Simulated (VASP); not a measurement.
# BeAl15HN16 (a cell with a defect) in VASP: notebook

BeAl15HN16 (a cell with a defect) is run at these levels: PBE; tasks: single point.

Everything below comes from runs of VASP 6.6.1. Logs are shortened: lines on timing, memory, paths and dates and some standing lists are left out, and cuts for length are marked.

### 1 The cell of the first run

The cell holds a defect, 33 atoms: a = 6.260 Å, b = 6.260 Å, c = 10.035 Å, α = 90.00°, β = 90.00°, γ = 120.00°.

### 2 Single point, PBE

INCAR

```
  PREC = Accurate
  ENCUT = 520
  EDIFF = 1E-6
  ISMEAR = 0
  SIGMA = 0.01
  LREAL = Auto
  LASPH = T
  NELM = 100
  ALGO = Normal
  ISIF = 2
  LWAVE = F
  LCHARG = F
  GGA = PE
  NBANDS = 86
```

KPOINTS

```
Automatic mesh
0
Gamma
  1 1 1
  0.25 0.25 0.25
```

POSCAR

```
BeAl15HN16
1.0
    6.2595139102      0.0000000601      0.0000000000
   -3.1297570100      5.4208980298      0.0000000000
    0.0000000000      0.0000000000     10.0348065900
Al Be N H
15 1 16 1
Direct
    0.3326785622      0.1701131864      0.2414943488
    0.3306356335      0.1719387490      0.7478344903
    0.1659364606      0.3368865955      0.9990707048
    0.3302792578      0.6630722985      0.2547084510
    0.1561920903      0.8194604990      0.5056487513
    0.3333905027      0.6670032100      0.7489221051
    0.1667661497      0.8352672883      0.9992473918
    0.8398096992      0.1725373131      0.2546709347
    0.6832133121      0.3465948948      0.5056602369
    0.8354074958      0.1691710492      0.7489721505
    0.6674755358      0.3359963223      0.9992709199
    0.8340243096      0.6686283655      0.2496407561
    0.6672026854      0.8354666635      0.5021646161
    0.8320363107      0.6706817453      0.7535746108
    0.6654027766      0.8372854681      1.0023315495
    0.1390104137      0.3634415953      0.5163672852
    0.3600211513      0.1427104712      0.4305572573
    0.1683875129      0.3346946670      0.1887307846
    0.3315597528      0.1711796673      0.9393774448
    0.1665398869      0.3355470692      0.6835714639
    0.3237997041      0.6534170102      0.4452649503
    0.1681293590      0.8320814400      0.1890681104
    0.3323983500      0.6703960814      0.9392541279
    0.1659006004      0.8342936192      0.6925346278
    0.8490499074      0.1788333261      0.4452501046
    0.6706045104      0.3344261515      0.1890879699
    0.8323183822      0.1702860558      0.9393365457
    0.6682842487      0.3369012616      0.6925336589
    0.8326073979      0.6701417803      0.4397983459
    0.6669861149      0.8357240054      0.1936629882
    0.8311687950      0.6715630264      0.9422386762
    0.6680083446      0.8345607833      0.6912442623
    0.4524924895      0.0503260451      0.3992495584
```

Potentials or basis: VASP PAW PBE potentials, release 64 (Al, Be, N, H).

Run with:

```console
> cat potpaw_PBE.64/Al/POTCAR potpaw_PBE.64/Be/POTCAR potpaw_PBE.64/N/POTCAR potpaw_PBE.64/H/POTCAR > POTCAR
> mpirun -np 1 vasp_std > vasp.out
```

OUTCAR:

```text
PREC = Accurate
   ENCUT = 520
   EDIFF = 1E-6
   ISMEAR = 0
   LREAL = Auto
   LASPH = T
   NELM = 100
   ISIF = 2
   GGA = PE

 ion  position               nearest neighbor table
   1  0.333  0.170  0.241-  18 1.86  26 1.91  22 1.91  17 1.92  33 2.05   3 3.03  11 3.03   7 3.03
                             8 3.10   4 3.10  12 3.13  12 3.13   4 3.17   8 3.17   9 3.26   5 3.26
   2  0.331  0.172  0.748-  20 1.89  24 1.91  28 1.91  19 1.92   3 3.09   6 3.09  10 3.09   5 3.09
                             9 3.09   7 3.11  11 3.11  14 3.13  14 3.13  10 3.17   6 3.17
   3  0.166  0.337  0.999-  19 1.89  18 1.90  23 1.90  27 1.91   1 3.03   6 3.08  10 3.08   2 3.09
                             8 3.12   4 3.12   7 3.12  11 3.12  15 3.13  15 3.13  11 3.14   7 3.14
   4  0.330  0.663  0.255-  18 1.90  22 1.91  21 1.91  30 1.93   8 3.07  13 3.08   5 3.09   1 3.10
                             3 3.12  15 3.12  12 3.12  12 3.14   7 3.14   1 3.17   8 3.19
   5  0.156  0.819  0.506-  29 1.88  24 1.88  21 1.91  17 1.93  33 2.00  16 2.80   9 2.96   6 3.03
                            14 3.05   4 3.09   2 3.09  12 3.11  13 3.11  13 3.15   1 3.26   9 3.30
   6  0.333  0.667  0.749-  24 1.90  32 1.90  23 1.91  20 1.91  16 2.87   5 3.03  13 3.07   3 3.08
                             2 3.09   7 3.10  14 3.11  15 3.12  10 3.12  10 3.14  14 3.15   2 3.17
   7  0.167  0.835  0.999-  23 1.89  22 1.90  31 1.91  19 1.92   1 3.03  14 3.06  12 3.09   6 3.10
                             2 3.11  15 3.12   3 3.12  11 3.13  11 3.13   3 3.14   4 3.14  15 3.14
   8  0.840  0.173  0.255-  18 1.90  26 1.91  25 1.91  30 1.93   4 3.07  13 3.08   9 3.09   1 3.10
                             3 3.12  15 3.12  12 3.12  12 3.14  11 3.14   1 3.17   4 3.19
   9  0.683  0.347  0.506-  29 1.88  28 1.88  25 1.91  17 1.93  33 2.00  16 2.80   5 2.96  10 3.03
                            14 3.05   2 3.09   8 3.09  12 3.11  13 3.11  13 3.15   1 3.26   5 3.30
  10  0.835  0.169  0.749-  28 1.90  32 1.90  27 1.91  20 1.91  16 2.87   9 3.03  13 3.07   3 3.08
                             2 3.09  11 3.10  14 3.11  15 3.11   6 3.12   6 3.14  14 3.15   2 3.17
  11  0.667  0.336  0.999-  27 1.89  26 1.90  31 1.91  19 1.92   1 3.03  14 3.06  12 3.09  10 3.10
                             2 3.11  15 3.12   3 3.12   7 3.13   7 3.13   3 3.14   8 3.14  15 3.14
  12  0.834  0.669  0.250-  30 1.90  29 1.91  22 1.91  26 1.91  15 3.08  11 3.09   7 3.09   9 3.11
                             5 3.11  13 3.11   8 3.12   4 3.12   1 3.13   1 3.13   4 3.14   8 3.14
  13  0.667  0.835  0.502-  32 1.90  29 1.90  25 1.95  21 1.95   6 3.07  10 3.07   4 3.08   8 3.08
                            14 3.09   9 3.11   5 3.11  12 3.11   5 3.15   9 3.15
  14  0.832  0.671  0.754-  32 1.88  31 1.89  28 1.91  24 1.91   9 3.05   5 3.05   7 3.06  11 3.06
                            15 3.08  13 3.09  10 3.11   6 3.11   2 3.13   2 3.13   6 3.15  10 3.15
  15  0.665  0.837  0.002-  31 1.90  27 1.91  23 1.91  30 1.92  14 3.08  12 3.08  10 3.11   7 3.12
                            11 3.12   6 3.12   4 3.12   8 3.12   3 3.13   3 3.13  11 3.14   7 3.14
  16  0.139  0.363  0.516-  20 1.70  25 1.74  21 1.74   9 2.80   5 2.80   6 2.87  10 2.87
  17  0.360  0.143  0.431-  33 1.05   1 1.92   9 1.93   5 1.93
  18  0.168  0.335  0.189-   1 1.86   4 1.90   8 1.90   3 1.90
  19  0.332  0.171  0.939-   3 1.89   7 1.92  11 1.92   2 1.92
  20  0.167  0.336  0.684-  16 1.70   2 1.89  10 1.91   6 1.91
  21  0.324  0.653  0.445-  16 1.74   5 1.91   4 1.91  13 1.95
  22  0.168  0.832  0.189-   7 1.90   1 1.91  12 1.91   4 1.91
[... 9 lines left out ...]
  32  0.668  0.835  0.691-  14 1.88  13 1.90   6 1.90  10 1.90
  33  0.452  0.050  0.399-  17 1.05   9 2.00   5 2.00   1 2.05

  LATTYP: Found a hexagonal cell.
 ALAT       =     6.2595139102
 C/A-ratio  =     1.6031287308

  Lattice vectors:

 A1 = (   6.2595139102,   0.0000000601,   0.0000000000)
 A2 = (  -3.1297570100,   5.4208980298,   0.0000000000)
 A3 = (   0.0000000000,   0.0000000000,  10.0348065900)

Analysis of symmetry for initial positions (statically):
=====================================================================
 Subroutine PRICEL returns:
 Original cell was already a primitive cell.

 Routine SETGRP: Setting up the symmetry group for a
 hexagonal supercell.

 Subroutine GETGRP returns: Found  1 space group operations
 (whereof  1 operations were pure point group operations)
 out of a pool of 24 trial point group operations.

The static configuration has the point symmetry C_1 .

Analysis of symmetry for dynamics (positions and initial velocities):
=====================================================================
 Subroutine PRICEL returns:
 Original cell was already a primitive cell.

 Routine SETGRP: Setting up the symmetry group for a
 hexagonal supercell.

 Subroutine GETGRP returns: Found  1 space group operations
 (whereof  1 operations were pure point group operations)
 out of a pool of 24 trial point group operations.

The dynamic configuration has the point symmetry C_1 .

 Subroutine INISYM returns: Found  1 space group operations
 (whereof  1 operations are pure point group operations),
 and found     1 'primitive' translations
[... 100 lines left out ...]

  Length of vectors
     0.184471279  0.184471279  0.099653141

  Shift w.r.t. Gamma in fractional coordinates (k-lattice)
     0.250000000  0.250000000  0.250000000

 Subroutine IBZKPT returns following result:
 ===========================================

 Found      6 irreducible k-points:

 Following reciprocal coordinates:
            Coordinates               Weight
  0.250000  0.250000  0.250000      2.000000
 -0.250000  0.500000  0.250000      2.000000
  0.500000  0.250000  0.250000      2.000000
 -0.250000 -0.250000  0.250000      2.000000
  0.250000  0.500000  0.250000      2.000000
  0.500000 -0.250000  0.250000      2.000000
   k-points           NKPTS =      6   k-points in BZ     NKDIM =      6   number of bands    NBANDS=     86
   number of dos      NEDOS =    301   number of ions     NIONS =     33
   total plane-waves  NPLWV = 184320
   dimension x,y,z NGX =    48 NGY =   48 NGZ =   80
   dimension x,y,z NGXF=    96 NGYF=   96 NGZF=  160
   ions per type =              15   1  16   1
   NGX,Y,Z   is equivalent  to a cutoff of  12.75, 12.75, 13.25 a.u.
   NGXF,Y,Z  is equivalent  to a cutoff of  25.50, 25.50, 26.51 a.u.
 SYSTEM =  unknown system
   PREC   = accura    normal or accurate (medium, high low for compatibility)
   ISTART =      0    job   : 0-new  1-cont  2-samecut
   ICHARG =      2    charge: 1-file 2-atom 10-const
   ISPIN  =      1    spin polarized calculation?
   LNONCOLLINEAR =      F non collinear calculations
   LSORBIT =      F    spin-orbit coupling
   LASPH  =      T    aspherical Exc in radial PAW
   ENCUT  =  520.0 eV  38.22 Ry    6.18 a.u.  11.64 11.64 18.66*2*pi/ulx,y,z
   NELM   =    100;   NELMIN=  2; NELMDL= -5     # of ELM steps
   EDIFF  = 0.1E-05   stopping-criterion for ELM
   LREAL  =      T    real-space projection
   EDIFFG = 0.1E-04   stopping-criterion for IOM
   NSW    =      0    number of steps for IOM
   IBRION =     -1    ionic relax: 0-MD 1-quasi-New 2-CG
   NFREE  =      0    steps in history (QN), initial steepest desc. (CG)
   ISIF   =      2    stress and relaxation
   ISYM   =      2    0-nonsym 1-usesym 2-fastsym
   POTIM  = 0.5000    time-step for ionic-motion
   TEBEG  =    0.0;   TEEND  =   0.0 temperature during run
   PSTRESS=    0.0 pullay stress
   NELECT =     128.0000    total number of electrons
   NUPDOWN=      -1.0000    fix difference up-down
   EMIN   =  10.00;   EMAX   =-10.00  energy-range for DOS
   EFERMI =   0.00;   METHOD = LEGACY
   ISMEAR =     0;   SIGMA  =   0.01  broadening in eV -4-tet -1-fermi 0-gaus
   EFERMI_NEDOS =   21; number of points for ismear=-14 and -15
   IALGO  =     38    algorithm
   IMIX   =      4    mixing-type and parameters
     AMIX     =   0.40;   BMIX     =  1.00
     AMIX_MAG =   1.60;   BMIX_MAG =  1.00
  volume/ion in A,a.u.               =      10.32        69.63
  Fermi-wavevector in a.u.,A,eV,Ry     =   1.181511  2.232733 18.993310  1.395969
  Thomas-Fermi vector in A             =   2.317783
   LORBIT       =      0    0 simple, 1 ext, 2 COOP (PROOUT), +10 PAW based schemes
   GGA     = PE    functional components
   LHFCALC =     F    Hartree Fock is set to
   AEXX    =    0.0000 exact exchange contribution
   IVDW    =     0    specifies the selected vdW correction
   LEPSILON=     F    determine dielectric tensor
   LRPA    =     F    only Hartree local field effects (RPA)
 non-spin polarized calculation
 Gauss-broadening in eV      SIGMA  =   0.01
  energy-cutoff  :      520.00
  volume of cell :      340.50
 maximum number of plane-waves:      9148
 NGX is ok and might be reduce to    48

 number of electron     127.9999999 magnetization

 Free energy of the ion-electron system (eV)
  ---------------------------------------------------
  ext. energy  EPLUGINS =         0.00000000
  ---------------------------------------------------
  free energy    TOTEN  =      -242.45358560 eV

  energy without entropy =     -242.45358560  energy(sigma->0) =     -242.45358560

 E-fermi :   5.4905     XC(G=0): -10.7924

 val. band max:        5.3695317358   @ k =   0.5000   0.2500   0.2500
 cond. band min:      10.8124262517   @ k =   0.2500   0.2500   0.2500
 fundamental gap:      5.4428945159
 Fermi energy:         5.4905255011

 k-point     1 :       0.2500    0.2500    0.2500
  band No.  band energies     occupation
      1      -9.8033      2.00000
      2      -8.6554      2.00000
      3      -8.3093      2.00000
      4      -8.0443      2.00000
      5      -7.9966      2.00000
      6      -7.7474      2.00000
[... 463 lines left out ...]
     75      12.6552      0.00000
     76      12.7778      0.00000
 [bands above 76 left out]

------------------------ aborting loop because EDIFF is reached ----------------------------------------

  FORCE on cell =-STRESS in cart. coord.  units (eV):
  Direction    XX          YY          ZZ          XY          YZ          ZX
  --------------------------------------------------------------------------------------
  -------------------------------------------------------------------------------------
  Total       -3.4726674     -5.7387050      4.6456302     -1.9496306      0.3781630     -0.6721092
  in kB      -16.3400327    -27.0024781     21.8592049     -9.1736478      1.7793804     -3.1624930
  external PRESSURE =      -7.1611020 kB  Pullay stress =       0.0000000 kB

 VOLUME and BASIS-vectors are now :
 -----------------------------------------------------------------------------
  energy-cutoff  :      520.00
  volume of cell :      340.50
      direct lattice vectors                 reciprocal lattice vectors
     6.259513910  0.000000060  0.000000000     0.159756813  0.092235641  0.000000000
    -3.129757010  5.420898030  0.000000000    -0.000000002  0.184471279  0.000000000
     0.000000000  0.000000000 10.034806590     0.000000000  0.000000000  0.099653141

 POSITION                                       TOTAL-FORCE (eV/Angst)
 -----------------------------------------------------------------------------------
      1.54999      0.92217      2.42335         0.089862     -0.055379      0.005441
      1.53149      0.93206      7.50437         0.107953     -0.063105      0.006816
     -0.01569      1.82623     10.02548        -0.115464      0.062160      0.018004
     -0.00787      3.59445      2.55595         0.116189     -0.072870      0.002878
     -1.58703      4.44221      5.07409        -0.080101      0.141484     -0.014736
     -0.00070      3.61576      7.51529         0.112197     -0.082319      0.012159
[... 25 lines left out ...]
      1.56944      4.52407      6.93650        -0.186996      0.107781     -0.005280
      2.67487      0.27281      4.00639         0.175364     -0.100745     -0.049244
 -----------------------------------------------------------------------------------
    total drift:                               -0.006965      0.003939      0.021019

  FREE ENERGIE OF THE ION-ELECTRON SYSTEM (eV)
  ---------------------------------------------------
  free  energy   TOTEN  =      -242.4535855998 eV

  energy  without entropy=     -242.4535855998  energy(sigma->0) =     -242.45358560
```

It took 3.6 min on 1 thread of Intel Xeon Platinum 8488C (Sapphire Rapids), shared host; peak memory 0.48 GiB.

Results:

| Property | Result |
| --- | --- |
| Free energy | -242.4536 eV |
| Pressure | -0.7 GPa |
| Largest force | 0.254 eV/Å |
| Band gap on the k mesh | 5.44 eV |

Forces on the atoms (eV/Å):
```
Al   0.090 -0.055  0.005
Al   0.108 -0.063  0.007
Al  -0.115  0.062  0.018
Al   0.116 -0.073  0.003
Al  -0.080  0.141 -0.015
Al   0.112 -0.082  0.012
Al  -0.107  0.067  0.011
Al   0.122 -0.067  0.006
Al  -0.165 -0.003 -0.017
Al   0.121 -0.060  0.013
Al  -0.111  0.055  0.010
Al   0.103 -0.060 -0.010
Al  -0.085  0.050 -0.014
Al   0.124 -0.068  0.011
Al  -0.120  0.067  0.014
Be  -0.061  0.034 -0.136
N   -0.007  0.001  0.209
N   -0.187  0.092 -0.040
N    0.178 -0.103 -0.030
N   -0.165  0.119  0.044
N    0.248  0.030 -0.019
N   -0.150  0.094  0.019
N    0.176 -0.098  0.001
N   -0.177  0.098 -0.018
N    0.109 -0.229 -0.023
N   -0.157  0.098  0.015
N    0.170 -0.100 -0.007
N   -0.167  0.092 -0.016
N    0.083 -0.048  0.052
N   -0.160  0.096 -0.019
N    0.166 -0.096 -0.030
N   -0.187  0.108 -0.005
H    0.175 -0.101 -0.049
```

Caveat: the k points lie up to 0.58 Å⁻¹ apart.

(Continued in part 2 of 2.)
